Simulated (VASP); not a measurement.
# Li8Nb8O25 (a cell with a defect) in VASP: a series of runs

Li8Nb8O25 (a cell with a defect) is run at these levels: PBE; tasks: electric field gradients.

Everything below comes from runs of VASP 6.6.1. Logs are shortened: lines on timing, memory, paths and dates and some standing lists are left out, and cuts for length are marked.

### Step 1. The cell of the first run

The cell holds a defect, 41 atoms: a = 5.550 Å, b = 11.101 Å, c = 11.101 Å, α = 55.75°, β = 55.75°, γ = 55.75°.

### Step 2. Electric field gradients, PBE, collinear spin

The input, INCAR:

```
PREC = Accurate ; ENCUT = 520
EDIFF = 1E-8 ; ISMEAR = -1
SIGMA = 0.01 ; LREAL = Auto
LASPH = True ; NELM = 150
ALGO = Normal ; ISIF = 2
LWAVE = False ; LCHARG = False
ISPIN = 2 ; MAGMOM = 0 0 0 0 0 0 0 0 0 0 0 0 0 -0.01 0 0 0 0.04 0 0 0 0 0 0 0 0 0 0 0.01 0 0 0.41 0.01 0 0 0 0 0 0.02 0 0.48
LORBIT = 11 ; NUPDOWN = 1.0
LMAXMIX = 4 ; GGA = PE
LEFG = True ; NELECT = 279.0
NBANDS = 169 ; LUSENCCL = False
```

The input, KPOINTS:

```
Automatic mesh
0
Gamma
  2 2 2
  0.5 0.5 0.5
```

The input, POSCAR:

```
Li8Nb8O25
1.0
    2.5949501352      1.4981951591      4.6722232478
   -5.1899002704      2.9963903182      9.3444464955
    0.0000000000     -5.9927806363      9.3444464955
Li Nb O
8 8 25
Direct
    0.7789174255      0.3349614035      0.3558969747
    0.2260650242      0.1049922034      0.1059318065
    0.7136596009      0.3594329708      0.8566029368
    0.2048526479      0.1174620283      0.6065324906
    0.6958707849      0.8647983752      0.3565613512
    0.2047736268      0.6124785700      0.1057999091
    0.7070780868      0.8643243946      0.8717922471
    0.3119592777      0.6349529372      0.6214523853
    1.0313826851      0.5030827376      0.4923775303
    0.4993175806      0.2502694257      0.2498648255
    0.9891412079      0.5100647762      0.9948872459
    0.4930576862      0.2559706592      0.7523157208
    0.9854843614      1.0078064184      0.5029219878
    0.4839726844      0.7374085772      0.2645445572
    0.9979057511      0.9985687850      1.0007842566
    0.4880515659      0.7542448032      0.7494254462
    0.2722676679      0.3182103512      0.4416474124
    0.6499107789      0.4435980940      0.1169514424
    0.8890858579      0.1465356370      0.3177758291
    0.3891591564      0.0726074664      0.3906615939
    0.7847003543      0.1854751696      0.0736016209
    0.1512112110      0.3845716003      0.1880626264
    0.2873481212      0.3244409212      0.9385070894
    0.6714595237      0.4329783251      0.6383645358
    0.8991926273      0.1317035894      0.8207323690
    0.3948193305      0.0701712748      0.8918897368
    0.7799140386      0.1945859967      0.5704102643
    0.1391726262      0.3753096350      0.6998375239
    0.2898411491      0.8430334190      0.4312542306
    0.6504485961      0.9363811723      0.1357783985
    0.8761424275      0.6346220787      0.3254013844
    0.2335096891      0.6245642936      0.4779386706
    0.7878801153      0.6931818333      0.0663663421
    0.1436663164      0.8823261408      0.1981921001
    0.2897725085      0.8184858651      0.9451044089
    0.6366411414      0.9449172272      0.6310792517
    0.9001170688      0.6420921848      0.8094499895
    0.3867198225      0.5715171669      0.8904038724
    0.6848404798      0.6963668193      0.5795070391
    0.1175181399      0.8924923518      0.7016626191
    0.4806776029      0.5351831689      0.3134019069
```

Potentials or basis: VASP PAW PBE potentials, release 64 (Li_sv, Nb_sv, O).

The run is started by

```
$ cat potpaw_PBE.64/Li_sv/POTCAR potpaw_PBE.64/Nb_sv/POTCAR potpaw_PBE.64/O/POTCAR > POTCAR
$ mpirun -np 1 vasp_std > vasp.out
```

OUTCAR:

```text
PREC = Accurate
   ENCUT = 520
   EDIFF = 1E-8
   ISMEAR = -1
   LREAL = Auto
   LASPH = True
   NELM = 150
   ISIF = 2
   ISPIN = 2
   LORBIT = 11
   NUPDOWN = 1.0
   GGA = PE
   NELECT = 279.0

 ion  position               nearest neighbor table
   1  0.779  0.335  0.356-  41 1.86  22 1.96  27 1.98  19 2.05  13 2.81
   2  0.226  0.105  0.106-  30 2.09  19 2.13  23 2.15  26 2.19  21 2.26
   3  0.714  0.359  0.857-  28 2.03  38 2.10  21 2.16  24 2.19  23 2.19
   4  0.205  0.117  0.607-  17 2.01  25 2.03  36 2.11  27 2.20  20 2.25
   5  0.696  0.865  0.357-  29 2.03  20 2.05  39 2.09  34 2.13  30 2.23
   6  0.205  0.612  0.106-  35 2.08  31 2.12  18 2.12  33 2.17  38 2.22
   7  0.707  0.864  0.872-  26 1.99  33 2.00  40 2.04  35 2.24
   8  0.312  0.635  0.621-  32 1.95  24 1.99  37 2.05  29 2.07  39 2.26
   9  0.031  0.503  0.492-  31 1.91  17 1.92  24 1.98  32 2.09  28 2.14  39 2.20  41 2.22
  10  0.499  0.250  0.250-  20 1.88  22 1.88  21 1.92  17 2.10  18 2.13  19 2.15
  11  0.989  0.510  0.995-  18 1.87  37 1.89  23 1.96  33 2.07  38 2.15  22 2.18
  12  0.493  0.256  0.752-  28 1.86  26 1.92  27 1.95  23 2.07  24 2.10  25 2.19
  13  0.985  0.008  0.503-  29 1.87  36 1.89  19 1.91  27 2.07  40 2.15  20 2.18   1 2.81
  14  0.484  0.737  0.265-  34 1.87  41 2.00  32 2.01  33 2.01  31 2.12  29 2.18  30 2.24
  15  0.998  0.999  0.001-  25 1.86  30 1.88  35 1.90  21 2.10  34 2.18  26 2.20
  16  0.488  0.754  0.749-  39 1.85  38 1.90  40 1.90  36 2.12  35 2.15  37 2.19
  17  0.272  0.318  0.442-   9 1.92   4 2.01  10 2.10
[... 10 lines left out ...]
  28  0.139  0.375  0.700-  12 1.86   3 2.03   9 2.14
  29  0.290  0.843  0.431-  13 1.87   5 2.03   8 2.07  14 2.18
  30  0.650  0.936  0.136-  15 1.88   2 2.09   5 2.23  14 2.24
  31  0.876  0.635  0.325-   9 1.91  14 2.12   6 2.12
  32  0.234  0.625  0.478-   8 1.95  14 2.01   9 2.09
  33  0.788  0.693  0.066-   7 2.00  14 2.01  11 2.07   6 2.17
  34  0.144  0.882  0.198-  14 1.87   5 2.13  15 2.18
  35  0.290  0.818  0.945-  15 1.90   6 2.08  16 2.15   7 2.24
  36  0.637  0.945  0.631-  13 1.89   4 2.11  16 2.12
  37  0.900  0.642  0.809-  11 1.89   8 2.05  16 2.19
  38  0.387  0.572  0.890-  16 1.90   3 2.10  11 2.15   6 2.22
  39  0.685  0.696  0.580-  16 1.85   5 2.09   9 2.20   8 2.26
  40  0.118  0.892  0.702-  16 1.90   7 2.04  13 2.15
  41  0.481  0.535  0.313-   1 1.86  14 2.00   9 2.22

  LATTYP: Found a base centered monoclinic cell.
 ALAT       =    15.1977748150
 B/A-ratio  =     0.6829815988
 C/A-ratio  =     0.3652177897
 COS(beta)  =    -0.0918250334

  Lattice vectors:

 A1 = (   7.7848504056,  -1.4981951591,  -4.6722232477)
 A2 = (   2.5949501352,   7.4909757954,  -4.6722232477)
 A3 = (   2.5949501352,   1.4981951591,   4.6722232478)

Analysis of symmetry for initial positions (statically):
=====================================================================
 Subroutine PRICEL returns:
 Original cell was already a primitive cell.
[... 1510 lines left out ...]
     -0.07803     -2.97594      7.72245         0.008206      0.010995     -0.011485
     -2.68247      1.49703     14.66419         0.001332     -0.009412     -0.004244
     -2.64733      1.50798      7.66866        -0.007555      0.011756     -0.000964
[... 33 lines left out ...]
     -4.32699     -1.35459     15.44557         0.005144      0.026426     -0.022236
     -1.53021      0.44562     10.17539        -0.006905     -0.011492      0.016992
 -----------------------------------------------------------------------------------
    total drift:                                0.000526     -0.002426     -0.001184

  FREE ENERGIE OF THE ION-ELECTRON SYSTEM (eV)
  ---------------------------------------------------
  free  energy   TOTEN  =      -317.8013059501 eV

  energy  without entropy=     -317.8013059501  energy(sigma->0) =     -317.80130595

 Electric field gradients (V/A^2)
---------------------------------------------------------------------
 ion       V_xx      V_yy      V_zz      V_xy      V_xz      V_yz
---------------------------------------------------------------------
   1      -0.024    -0.361     0.384    -0.069     0.252     0.019
   2      -0.327    -0.016     0.344    -0.065     0.088     0.180
   3      -0.114    -0.282     0.396    -0.174    -0.115     0.096
   4      -0.114    -0.387     0.500     0.095     0.038     0.059
   5      -0.059    -0.220     0.279    -0.138    -0.066    -0.148
   6      -0.202    -0.082     0.284    -0.100    -0.075    -0.037
[... 33 lines left out ...]
  40      -9.987     5.578     4.410   -13.956    15.805     1.992
  41     -47.131    26.394    20.737    29.726   -37.434   -40.675
---------------------------------------------------------------------

 Electric field gradients after diagonalization (V/A^2)
 (convention: |V_zz| > |V_xx| > |V_yy|)
----------------------------------------------------------------------
 ion       V_xx      V_yy      V_zz     asymmetry (V_yy - V_xx)/ V_zz
----------------------------------------------------------------------
   1      -0.382    -0.123     0.505       0.512
   2      -0.364    -0.059     0.423       0.722
   3      -0.392    -0.054     0.446       0.756
   4      -0.419    -0.089     0.507       0.651
   5       0.322     0.019    -0.341       0.887
   6      -0.271    -0.026     0.297       0.827
[... 33 lines left out ...]
  40      18.539     7.038   -25.576       0.450
  41     -65.399   -16.347    81.746       0.600
----------------------------------------------------------------------

           NMR quadrupolar parameters

 Cq : quadrupolar parameter    Cq=e*Q*V_zz/h
 eta: asymmetry parameters     (V_yy - V_xx)/ V_zz
 Q  : nuclear electric quadrupole moment in mb (millibarn)
----------------------------------------------------------------------
 ion       Cq(MHz)       eta       Q (mb)
----------------------------------------------------------------------
   1       0.001       0.512       1.000
   2       0.001       0.722       1.000
   3       0.001       0.756       1.000
   4       0.001       0.651       1.000
   5      -0.001       0.887       1.000
   6       0.001       0.827       1.000
[... 33 lines left out ...]
  40      -0.062       0.450       1.000
  41       0.198       0.600       1.000
----------------------------------------------------------------------

 total charge

# of ion       s       p       d       tot
------------------------------------------
    1        2.026   0.065   0.000   2.092
    2        2.012   0.043   0.000   2.055
    3        2.013   0.046   0.000   2.059
    4        2.015   0.049   0.000   2.064
    5        2.015   0.049   0.000   2.064
    6        2.013   0.045   0.000   2.058
[... 33 lines left out ...]
   40        1.569   3.500   0.000   5.068
   41        1.595   3.388   0.000   4.983
--------------------------------------------------
tot         73.129 136.785  16.754 226.668

 magnetization (x)

# of ion       s       p       d       tot
------------------------------------------
    1       -0.000  -0.000   0.000  -0.000
    2       -0.000  -0.000   0.000  -0.000
    3        0.000   0.000   0.000   0.000
    4       -0.000  -0.000   0.000  -0.000
    5        0.000   0.000   0.000   0.000
    6       -0.000  -0.000   0.000  -0.000
[... 33 lines left out ...]
   40        0.000   0.001   0.000   0.001
   41        0.006   0.422   0.000   0.428
--------------------------------------------------
tot          0.014   0.861  -0.009   0.866
```

Run time: 2.8 min. Hardware: 1 × NVIDIA H100 80GB with 1 thread of Intel Xeon 8481C, shared host; peak memory 1.7 GiB.

Results:

```yaml
Free_energy: -317.8013 eV
Largest_force: 0.085 eV/Å
Net_moment: 1.00 μB per cell
Site_moments: Li -0.00, +0.00 (each value once); Nb -0.01, -0.00, +0.01, +0.00 (each value once); O +0.00, +0.04, -0.00, +0.01, +0.36, +0.43 (each value once) μB
Largest_electric_field_gradient_by_atom: Li +0.5, +0.4, -0.3, +0.3, -0.5 (each value once); Nb -52.5, +31.4, +27.6, -24.0, -59.8, +42.5, +30.8, +58.4; O +25.1, -8.9, +20.6, +18.3, -18.2, +19.5, +24.3, +32.2, -19.7, -28.0, +22.3, +16.3, +36.0, +24.7, +13.2, -60.2, +36.4, -19.2, -19.0, -12.6, -20.5, +21.1, -14.1, -25.6, +81.7 V/Å²
Valence_electrons_inside_the_program's_atomic_spheres: Li 2.09, 2.06, 2.07, 2.08 (each value once); Nb 10.37, 10.46, 10.44, 10.43, 10.48, 10.40, 10.47 (each value once); O 5.07, 5.08, 5.09, 5.06, 5.00, 4.98 (each value once)
```

Forces on the atoms (eV/Å):
```
Li  -0.001 -0.009  0.002
Li  -0.004  0.008 -0.002
Li  -0.003 -0.005 -0.004
Li   0.008  0.011 -0.011
Li   0.001 -0.009 -0.004
Li  -0.008  0.012 -0.001
Li  -0.002 -0.001 -0.009
Li   0.001 -0.023 -0.001
Nb   0.011  0.018 -0.016
Nb   0.041  0.018  0.019
Nb   0.024  0.031  0.013
Nb   0.079  0.007 -0.003
Nb   0.028 -0.012  0.032
Nb   0.049  0.045 -0.034
Nb   0.084 -0.007  0.012
Nb   0.085 -0.006  0.001
O   -0.005  0.003  0.029
O    0.022  0.013 -0.025
O   -0.026 -0.027 -0.008
O   -0.030 -0.031 -0.015
O   -0.026  0.011  0.021
O   -0.002  0.006 -0.031
O   -0.004 -0.001  0.041
O    0.023 -0.007 -0.011
O   -0.042 -0.014  0.005
O   -0.066  0.005 -0.006
O   -0.033  0.004  0.025
O    0.003  0.014 -0.033
O   -0.003  0.030 -0.015
O   -0.004  0.006 -0.023
O   -0.015 -0.039  0.023
O   -0.041 -0.013 -0.003
O    0.015 -0.009  0.037
O   -0.035 -0.006  0.001
O   -0.025 -0.026  0.014
O    0.009 -0.011 -0.002
O   -0.038 -0.021 -0.032
O   -0.030  0.005  0.002
O   -0.041  0.015  0.016
O    0.005  0.026 -0.022
O   -0.007 -0.011  0.017
```

Electric field gradients, principal values (V/Å²):
```tsv
atom	least	middle	greatest (by size)
1 Li	-0.123	-0.382	0.505
2 Li	-0.059	-0.364	0.423
3 Li	-0.054	-0.392	0.446
4 Li	-0.089	-0.419	0.507
5 Li	0.019	0.322	-0.341
6 Li	-0.026	-0.271	0.297
7 Li	-0.107	-0.357	0.464
8 Li	0.078	0.400	-0.478
9 Nb	16.477	36.045	-52.522
10 Nb	-0.691	-30.712	31.403
11 Nb	-0.271	-27.320	27.592
12 Nb	6.500	17.494	-23.994
13 Nb	15.881	43.930	-59.811
14 Nb	-9.443	-33.066	42.510
15 Nb	-5.378	-25.452	30.830
16 Nb	-3.938	-54.466	58.404
17 O	-1.967	-23.136	25.103
18 O	2.529	6.336	-8.865
19 O	-4.774	-15.854	20.628
20 O	-3.750	-14.581	18.331
21 O	0.874	17.363	-18.237
22 O	-0.520	-19.006	19.526
23 O	-3.032	-21.255	24.287
24 O	-5.497	-26.730	32.227
25 O	4.733	14.969	-19.701
26 O	4.206	23.763	-27.970
27 O	-2.247	-20.089	22.336
28 O	-4.475	-11.814	16.290
29 O	-12.062	-23.906	35.968
30 O	-2.137	-22.543	24.681
31 O	-4.668	-8.581	13.249
32 O	3.774	56.393	-60.167
33 O	-2.791	-33.640	36.431
34 O	1.924	17.241	-19.166
35 O	1.420	17.561	-18.981
36 O	2.065	10.575	-12.640
37 O	1.005	19.494	-20.499
38 O	-6.285	-14.768	21.052
39 O	1.698	12.423	-14.121
40 O	7.038	18.539	-25.576
41 O	-16.347	-65.399	81.746
```

Caveat: the k points lie up to 0.57 Å⁻¹ apart; the cell carries a net charge on a neutralising background, which shifts energy and pressure; the cell is charged against a uniform background, so pressure and absolute levels hang on convention; without QUAD_EFG the Cq values of the log hold for a quadrupole moment of 1 mb, not for the nuclei; the total moment is fixed, so each spin has its own Fermi level and the state may be an excited one.

(Continued in part 2 of 2.)
